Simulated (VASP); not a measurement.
# InSb in VASP: a series of runs

The runs below take InSb through single point, with PBE.

Everything below comes from runs of VASP 6.6.1. Logs are shortened: lines on timing, memory, paths and dates and some standing lists are left out, and cuts for length are marked.

**1. The cell of the first run**

It takes space group Fm-3m (No. 225, cubic). Conventional cell: a = 6.147 Å, b = 6.147 Å, c = 6.147 Å, α = 90.00°, β = 90.00°, γ = 90.00°. In (site symmetry m-3m) has 6 Sb at 3.07 Å within 4.0 Å. Within 4.0 Å of Sb (site symmetry m-3m) lie 6 In at 3.07 Å.

**2. Single point, PBE**

INCAR reads:

```
SYSTEM = InSb
PREC = Accurate
ENCUT = 520
EDIFF = 1E-6
ISMEAR = -5
SIGMA = 0.1
LREAL = .False.
LASPH = .True.
NELM = 80
ALGO = Normal
ISIF = 2
LWAVE = .False.
LCHARG = .False.
GGA = PE
NBANDS = 16
```

KPOINTS reads:

```
Automatic mesh
0
Gamma
  4 4 4
  0 0 0
```

POSCAR reads:

```
InSb
1.0
    0.0000000000      3.0735130000      3.0735130000
    3.0735130000      0.0000000000      3.0735130000
    3.0735130000      3.0735130000      0.0000000000
In Sb
1 1
Direct
    0.0000000000      0.0000000000      0.0000000000
    0.5000000000      0.5000000000      0.5000000000
```

Potentials or basis: VASP PAW PBE potentials, release 64 (In_d, Sb).

Command:

```
> cat potpaw_PBE.64/In_d/POTCAR potpaw_PBE.64/Sb/POTCAR > POTCAR
> mpirun -np 1 vasp_std > vasp.out
```

OUTCAR:

```text
SYSTEM = InSb
   PREC = Accurate
   ENCUT = 520
   EDIFF = 1E-6
   ISMEAR = -5
   LREAL = .False.
   LASPH = .True.
   NELM = 80
   ISIF = 2
   GGA = PE

 ion  position               nearest neighbor table
   1  0.000  0.000  0.000-   2 3.07   2 3.07   2 3.07   2 3.07   2 3.07   2 3.07
   2  0.500  0.500  0.500-   1 3.07   1 3.07   1 3.07   1 3.07   1 3.07   1 3.07

  LATTYP: Found a face centered cubic cell.
 ALAT       =     6.1470260000

  Lattice vectors:

 A1 = (   0.0000000000,   3.0735130000,   3.0735130000)
 A2 = (   3.0735130000,   0.0000000000,   3.0735130000)
 A3 = (   3.0735130000,   3.0735130000,   0.0000000000)

Analysis of symmetry for initial positions (statically):
=====================================================================
 Subroutine PRICEL returns:
 Original cell was already a primitive cell.

 Routine SETGRP: Setting up the symmetry group for a
 face centered cubic supercell.

 Subroutine GETGRP returns: Found 48 space group operations
 (whereof 48 operations were pure point group operations)
 out of a pool of 48 trial point group operations.

The static configuration has the point symmetry O_h .

Analysis of symmetry for dynamics (positions and initial velocities):
=====================================================================
 Subroutine PRICEL returns:
 Original cell was already a primitive cell.

 Routine SETGRP: Setting up the symmetry group for a
 face centered cubic supercell.

 Subroutine GETGRP returns: Found 48 space group operations
 (whereof 48 operations were pure point group operations)
 out of a pool of 48 trial point group operations.

The dynamic configuration has the point symmetry O_h .

 Subroutine INISYM returns: Found 48 space group operations
 (whereof 48 operations are pure point group operations),
 and found     1 'primitive' translations

----------------------------------------------------------------------------------------

                                     Primitive cell

  volume of cell :      58.0678

  direct lattice vectors                    reciprocal lattice vectors
     0.000000000  3.073513000  3.073513000    -0.162680295  0.162680295  0.162680295
     3.073513000  0.000000000  3.073513000     0.162680295 -0.162680295  0.162680295
     3.073513000  3.073513000  0.000000000     0.162680295  0.162680295 -0.162680295

  length of vectors
     4.346603769  4.346603769  4.346603769     0.281770535  0.281770535  0.281770535

  position of ions in fractional coordinates (direct lattice)
     0.000000000  0.000000000  0.000000000
     0.500000000  0.500000000  0.500000000

  ion indices of the primitive-cell ions
   primitive index   ion index
                 1           1
                 2           2

----------------------------------------------------------------------------------------

 KPOINTS: Automatic mesh

Automatic generation of k-mesh.
 Grid dimensions read from file:
 generate k-points for:    4    4    4

 Generating k-lattice:

  Cartesian coordinates                     Fractional coordinates (reciprocal lattice)
    -0.040670074  0.040670074  0.040670074     0.250000000  0.000000000  0.000000000
     0.040670074 -0.040670074  0.040670074     0.000000000  0.250000000  0.000000000
     0.040670074  0.040670074 -0.040670074     0.000000000  0.000000000  0.250000000

  Length of vectors
     0.070442634  0.070442634  0.070442634

  Shift w.r.t. Gamma in fractional coordinates (k-lattice)
     0.000000000  0.000000000  0.000000000

 TETIRR: Found      9 inequivalent tetrahedra from      384

 Subroutine IBZKPT returns following result:
 ===========================================

 Found      8 irreducible k-points:

 Following reciprocal coordinates:
            Coordinates               Weight
  0.000000  0.000000  0.000000      1.000000
  0.250000  0.000000  0.000000      8.000000
  0.500000  0.000000  0.000000      4.000000
  0.250000  0.250000  0.000000      6.000000
  0.500000  0.250000  0.000000     24.000000
 -0.250000  0.250000  0.000000     12.000000
  0.500000  0.500000  0.000000      3.000000
 -0.250000  0.500000  0.250000      6.000000
   k-points           NKPTS =      8   k-points in BZ     NKDIM =      8   number of bands    NBANDS=     16
   number of dos      NEDOS =    301   number of ions     NIONS =      2
   total plane-waves  NPLWV =  32768
   dimension x,y,z NGX =    32 NGY =   32 NGZ =   32
   dimension x,y,z NGXF=    64 NGYF=   64 NGZF=   64
   ions per type =               1   1
   NGX,Y,Z   is equivalent  to a cutoff of  12.24, 12.24, 12.24 a.u.
   NGXF,Y,Z  is equivalent  to a cutoff of  24.48, 24.48, 24.48 a.u.
 SYSTEM =  InSb
   PREC   = accura    normal or accurate (medium, high low for compatibility)
   ISTART =      0    job   : 0-new  1-cont  2-samecut
   ICHARG =      2    charge: 1-file 2-atom 10-const
   ISPIN  =      1    spin polarized calculation?
   LNONCOLLINEAR =      F non collinear calculations
   LSORBIT =      F    spin-orbit coupling
   LASPH  =      T    aspherical Exc in radial PAW
   ENCUT  =  520.0 eV  38.22 Ry    6.18 a.u.   8.08  8.08  8.08*2*pi/ulx,y,z
   NELM   =     80;   NELMIN=  2; NELMDL= -5     # of ELM steps
   EDIFF  = 0.1E-05   stopping-criterion for ELM
   LREAL  =      F    real-space projection
   EDIFFG = 0.1E-04   stopping-criterion for IOM
   NSW    =      0    number of steps for IOM
   IBRION =     -1    ionic relax: 0-MD 1-quasi-New 2-CG
   NFREE  =      0    steps in history (QN), initial steepest desc. (CG)
   ISIF   =      2    stress and relaxation
   ISYM   =      2    0-nonsym 1-usesym 2-fastsym
   POTIM  = 0.5000    time-step for ionic-motion
   TEBEG  =    0.0;   TEEND  =   0.0 temperature during run
   PSTRESS=    0.0 pullay stress
   NELECT =      18.0000    total number of electrons
   NUPDOWN=      -1.0000    fix difference up-down
   EMIN   =  10.00;   EMAX   =-10.00  energy-range for DOS
   EFERMI =   0.00;   METHOD = LEGACY
   ISMEAR =    -5;   SIGMA  =   0.10  broadening in eV -4-tet -1-fermi 0-gaus
   EFERMI_NEDOS =   21; number of points for ismear=-14 and -15
   IALGO  =     38    algorithm
   IMIX   =      4    mixing-type and parameters
     AMIX     =   0.40;   BMIX     =  1.00
     AMIX_MAG =   1.60;   BMIX_MAG =  1.00
  volume/ion in A,a.u.               =      29.03       195.93
  Fermi-wavevector in a.u.,A,eV,Ry     =   1.107951  2.093724 16.701910  1.227556
  Thomas-Fermi vector in A             =   2.244472
   LORBIT       =      0    0 simple, 1 ext, 2 COOP (PROOUT), +10 PAW based schemes
   GGA     = PE    functional components
   LHFCALC =     F    Hartree Fock is set to
   AEXX    =    0.0000 exact exchange contribution
   IVDW    =     0    specifies the selected vdW correction
   LEPSILON=     F    determine dielectric tensor
   LRPA    =     F    only Hartree local field effects (RPA)
 non-spin polarized calculation
 Fermi weights with tetrahedron method with Bloechl corrections
  energy-cutoff  :      520.00
  volume of cell :       58.07
 maximum number of plane-waves:      1588
   NGX = 17   NGY = 17   NGZ = 17

 number of electron      18.0000004 magnetization

 Free energy of the ion-electron system (eV)
  ---------------------------------------------------
  ext. energy  EPLUGINS =         0.00000000
  ---------------------------------------------------
  free energy    TOTEN  =        -6.55378667 eV

  energy without entropy =       -6.55378667  energy(sigma->0) =       -6.55378667

 E-fermi :   6.5357     XC(G=0):  -9.6894

 val. band max:        6.9850574092   @ k =   0.5000   0.0000   0.0000
 cond. band min:       6.4554280365   @ k =   0.5000   0.2500   0.0000
 fundamental gap:     -0.5296293728
 Fermi energy:         6.5356558906

 k-point     1 :       0.0000    0.0000    0.0000
  band No.  band energies     occupation
      1      -7.9572      2.00000
      2      -7.9572      2.00000
      3      -7.9332      2.00000
      4      -7.9332      2.00000
      5      -7.9332      2.00000
      6      -4.2567      2.00000
[... 8 lines left out ...]
     15      12.7579      0.00000
     16      12.7579      0.00000

 k-point     2 :       0.2500    0.0000    0.0000
  band No.  band energies     occupation
      1      -7.9713      2.00000
      2      -7.9713      2.00000
      3      -7.9334      2.00000
      4      -7.9205      2.00000
      5      -7.9205      2.00000
      6      -3.6121      2.00000
[... 8 lines left out ...]
     15      14.0896      0.00000
     16      14.0896      0.00000

 k-point     3 :       0.5000    0.0000    0.0000
  band No.  band energies     occupation
      1      -7.9867      2.00000
      2      -7.9867      2.00000
      3      -7.9344      2.00000
      4      -7.9063      2.00000
      5      -7.9063      2.00000
      6      -2.4537      2.00000
[... 8 lines left out ...]
     15      17.0349      0.00000
     16      17.0349      0.00000

 k-point     4 :       0.2500    0.2500    0.0000
  band No.  band energies     occupation
      1      -8.0079      2.00000
      2      -7.9484      2.00000
      3      -7.9424      2.00000
      4      -7.9136      2.00000
      5      -7.9136      2.00000
      6      -3.3744      2.00000
[... 8 lines left out ...]
     15      15.9712      0.00000
     16      15.9712      0.00000

 k-point     5 :       0.5000    0.2500    0.0000
  band No.  band energies     occupation
      1      -8.0298      2.00000
      2      -7.9621      2.00000
      3      -7.9361      2.00000
      4      -7.9078      2.00000
      5      -7.9000      2.00000
      6      -2.1963      2.00000
[... 8 lines left out ...]
     15      17.1344      0.00000
     16      17.2751      0.00000

 k-point     6 :      -0.2500    0.2500    0.0000
  band No.  band energies     occupation
      1      -7.9949      2.00000
      2      -7.9805      2.00000
      3      -7.9251      2.00000
      4      -7.9161      2.00000
      5      -7.9115      2.00000
      6      -2.6437      2.00000
[... 8 lines left out ...]
     15      14.9324      0.00000
     16      16.4362      0.00000

 k-point     7 :       0.5000    0.5000    0.0000
  band No.  band energies     occupation
      1      -8.0756      2.00000
      2      -7.9515      2.00000
      3      -7.9395      2.00000
      4      -7.8912      2.00000
      5      -7.8912      2.00000
      6      -1.7852      2.00000
[... 8 lines left out ...]
     15      17.8614      0.00000
     16      18.9205      0.00000

 k-point     8 :      -0.2500    0.5000    0.2500
  band No.  band energies     occupation
      1      -8.0420      2.00000
      2      -7.9643      2.00000
      3      -7.9231      2.00000
      4      -7.9231      2.00000
      5      -7.8912      2.00000
      6      -1.6680      2.00000
[... 8 lines left out ...]
     15      15.9344      0.00000
     16      19.3586      0.00000

------------------------ aborting loop because EDIFF is reached ----------------------------------------

  FORCE on cell =-STRESS in cart. coord.  units (eV):
  Direction    XX          YY          ZZ          XY          YZ          ZX
  --------------------------------------------------------------------------------------
  -------------------------------------------------------------------------------------
  Total       -0.0514940     -0.0514940     -0.0514940      0.0000000      0.0000000     -0.0000000
  in kB       -1.4207973     -1.4207973     -1.4207973      0.0000000      0.0000000     -0.0000000
  external PRESSURE =      -1.4207973 kB  Pullay stress =       0.0000000 kB

 VOLUME and BASIS-vectors are now :
 -----------------------------------------------------------------------------
  energy-cutoff  :      520.00
  volume of cell :       58.07
      direct lattice vectors                 reciprocal lattice vectors
     0.000000000  3.073513000  3.073513000    -0.162680295  0.162680295  0.162680295
     3.073513000  0.000000000  3.073513000     0.162680295 -0.162680295  0.162680295
     3.073513000  3.073513000  0.000000000     0.162680295  0.162680295 -0.162680295

 POSITION                                       TOTAL-FORCE (eV/Angst)
 -----------------------------------------------------------------------------------
      0.00000      0.00000      0.00000         0.000000      0.000000      0.000000
      3.07351      3.07351      3.07351        -0.000000     -0.000000     -0.000000
 -----------------------------------------------------------------------------------
    total drift:                                0.000000     -0.000000     -0.000000

  FREE ENERGIE OF THE ION-ELECTRON SYSTEM (eV)
  ---------------------------------------------------
  free  energy   TOTEN  =        -6.5537866688 eV

  energy  without entropy=       -6.5537866688  energy(sigma->0) =       -6.55378667
```

It took 21 s on 1 thread of Intel Xeon 8259CL, shared host; peak memory 0.18 GiB.

Results:

- Free energy: -6.5538 eV
- Pressure: -0.1 GPa
- Band gap on the k mesh: zero (band 9 reaches 6.99 eV, above the bottom of band 10 at 4.53 eV)

Caveat: the k points lie up to 0.44 Å⁻¹ apart; spin-orbit coupling is left out, which moves the levels of the heavy elements; tetrahedron occupations give inexact forces and stress in metals.

**3. Single point, PBE**

INCAR reads:

```
  PREC = Accurate
  ENCUT = 520
  EDIFF = 1E-6
  ISMEAR = 0
  SIGMA = 0.1
  LREAL = False
  LASPH = True
  NELM = 80
  ALGO = Normal
  ISIF = 2
  LWAVE = False
  LCHARG = False
  GGA = PE
  NBANDS = 16
```

KPOINTS reads:

```
Automatic mesh
0
Gamma
  2 2 2
```

POSCAR reads:

```
InSb
1.0
    0.0000000000      3.0735130000      3.0735130000
    3.0735130000      0.0000000000      3.0735130000
    3.0735130000      3.0735130000      0.0000000000
In Sb
1 1
Direct
    0.0002578483     -0.0000584022      0.0000196843
    0.4997569556      0.5000549859      0.4999814544
```

Potentials or basis: VASP PAW PBE potentials, release 64 (In_d, Sb).

Command:

```
> cat potpaw_PBE.64/In_d/POTCAR potpaw_PBE.64/Sb/POTCAR > POTCAR
> mpirun -np 1 vasp_std > vasp.out
```

It took 15 s on 1 thread of AMD EPYC 9R45, shared host; peak memory 0.15 GiB.

It converged, with:

```yaml
Free_energy: -5.1509 eV
Pressure: 9.6 GPa
Band_gap_on_the_k_mesh: zero (band 9 reaches 7.14 eV, above the bottom of band 10 at 4.64 eV)
```

Forces on the atoms (eV/Å):
```
In   0.000 -0.002 -0.001
Sb   0.000  0.002  0.001
```

Levels at points of the mesh, in eV from the Fermi level:
```
           k point  band 4  band 5  band 6  band 7  band 8  band 9  band 10  band 11  band 12  band 13
(0.00, 0.00, 0.00)  -14.91  -14.91  -11.25   -0.89   -0.40   -0.40    -0.40     5.53     5.53     5.53
(0.50, 0.00, 0.00)  -14.88  -14.88   -9.40   -6.84    0.00    0.00     1.78     1.95     1.95     2.76
(0.00, 0.50, 0.00)  -14.88  -14.88   -9.40   -6.84    0.00    0.00     1.78     1.95     1.95     2.76
(0.00, 0.00, 0.50)  -14.88  -14.88   -9.40   -6.84    0.00    0.00     1.78     1.95     1.95     2.76
(0.50, 0.50, 0.50)  -14.88  -14.88   -9.40   -6.84    0.00    0.00     1.78     1.95     1.95     2.76
(0.50, 0.50, 0.00)  -14.87  -14.87   -8.72   -4.79   -3.84   -2.50    -2.50     2.82     7.76     7.76
(0.00, 0.50, 0.50)  -14.87  -14.87   -8.72   -4.79   -3.84   -2.50    -2.50     2.82     7.76     7.76
(0.50, 0.00, 0.50)  -14.87  -14.87   -8.72   -4.79   -3.84   -2.50    -2.50     2.82     7.76     7.76
```

Caveat: the k points lie up to 0.89 Å⁻¹ apart; spin-orbit coupling is left out, which moves the levels of the heavy elements.

**4. Single point, PBE**

INCAR reads:

```
SYSTEM = InSb
PREC = Accurate ; ENCUT = 520
EDIFF = 1E-7 ; ISMEAR = 0
SIGMA = 0.1 ; LREAL = .FALSE.
LASPH = .TRUE. ; NELM = 60
ALGO = Normal ; ISIF = 2
LWAVE = .FALSE. ; LCHARG = .TRUE.
GGA = PE ; LELF = .TRUE.
LVHAR = .TRUE. ; NBANDS = 16
```

KPOINTS reads:

```
Automatic mesh
0
G
  2 2 2
  0 0 0
```

POSCAR reads:

```
InSb
1.0
    0.0000000000      3.0735130000      3.0735130000
    3.0735130000      0.0000000000      3.0735130000
    3.0735130000      3.0735130000      0.0000000000
In Sb
1 1
Direct
    0.0005158592     -0.0001166418      0.0000392060
    0.4995134232      0.5001101346      0.4999630716
```

Potentials or basis: VASP PAW PBE potentials, release 64 (In_d, Sb).

Command:

```
> cat potpaw_PBE.64/In_d/POTCAR potpaw_PBE.64/Sb/POTCAR > POTCAR
> mpirun -np 1 vasp_std > vasp.out
```

OUTCAR:

```text
SYSTEM = InSb
   PREC = Accurate
   ENCUT = 520
   EDIFF = 1E-7
   ISMEAR = 0
   LREAL = .FALSE.
   LASPH = .TRUE.
   NELM = 60
   ISIF = 2
   GGA = PE

 ion  position               nearest neighbor table
   1  0.001  1.000  0.000-   2 3.07   2 3.07   2 3.07   2 3.07   2 3.08   2 3.08
   2  0.500  0.500  0.500-   1 3.07   1 3.07   1 3.07   1 3.07   1 3.08   1 3.08

  LATTYP: Found a face centered cubic cell.
 ALAT       =     6.1470260000

  Lattice vectors:

 A1 = (   0.0000000000,   3.0735130000,   3.0735130000)
 A2 = (   3.0735130000,   0.0000000000,   3.0735130000)
[... 319 lines left out ...]

  FORCE on cell =-STRESS in cart. coord.  units (eV):
  Direction    XX          YY          ZZ          XY          YZ          ZX
  --------------------------------------------------------------------------------------
  -------------------------------------------------------------------------------------
  Total        3.4845757      3.4854561      3.4850435     -0.0000245      0.0001752     -0.0000255
  in kB       96.1446943     96.1689858     96.1576021     -0.0006772      0.0048352     -0.0007035
  external PRESSURE =      96.1570941 kB  Pullay stress =       0.0000000 kB

 VOLUME and BASIS-vectors are now :
 -----------------------------------------------------------------------------
  energy-cutoff  :      520.00
  volume of cell :       58.07
      direct lattice vectors                 reciprocal lattice vectors
     0.000000000  3.073513000  3.073513000    -0.162680295  0.162680295  0.162680295
     3.073513000  0.000000000  3.073513000     0.162680295 -0.162680295  0.162680295
     3.073513000  3.073513000  0.000000000     0.162680295  0.162680295 -0.162680295

 POSITION                                       TOTAL-FORCE (eV/Angst)
 -----------------------------------------------------------------------------------
      3.07328      0.00171      3.07474         0.000520     -0.003708     -0.002668
      3.07374      3.07190      3.07236        -0.000520      0.003708      0.002668
 -----------------------------------------------------------------------------------
    total drift:                                0.000018     -0.000098     -0.000072

  FREE ENERGIE OF THE ION-ELECTRON SYSTEM (eV)
  ---------------------------------------------------
  free  energy   TOTEN  =        -5.1509129949 eV

  energy  without entropy=       -5.0944940367  energy(sigma->0) =       -5.12270352
```

stdout:

```text
POSCAR found type information on POSCAR InSb
 POSCAR found :  2 types and       2 ions
 scaLAPACK will be used
 LDA part: xc-table for (Slater+PW92), standard interpolation
 POSCAR, INCAR and KPOINTS ok, starting setup
 FFT: planning ... GRIDC
 FFT: planning ... GRID_SOFT
 FFT: planning ... GRID
 WAVECAR not read
 entering main loop
```

Wall time 19 s (1 thread of AMD EPYC 9R45, shared host); peak memory 0.15 GiB.

What came out:

```
Free energy            : -5.1509 eV
Pressure               : 9.6 GPa
Largest force          : 0.005 eV/Å
Band gap on the k mesh : zero (band 9 reaches 7.14 eV, above the bottom of band 10 at 4.64 eV)
```

Forces in eV/Å, atoms in the order of the input:
```
In   0.001 -0.004 -0.003
Sb  -0.001  0.004  0.003
```

Caveat: the k points lie up to 0.89 Å⁻¹ apart; spin-orbit coupling is left out, which moves the levels of the heavy elements.

(Part 1 of 2 ends here.)
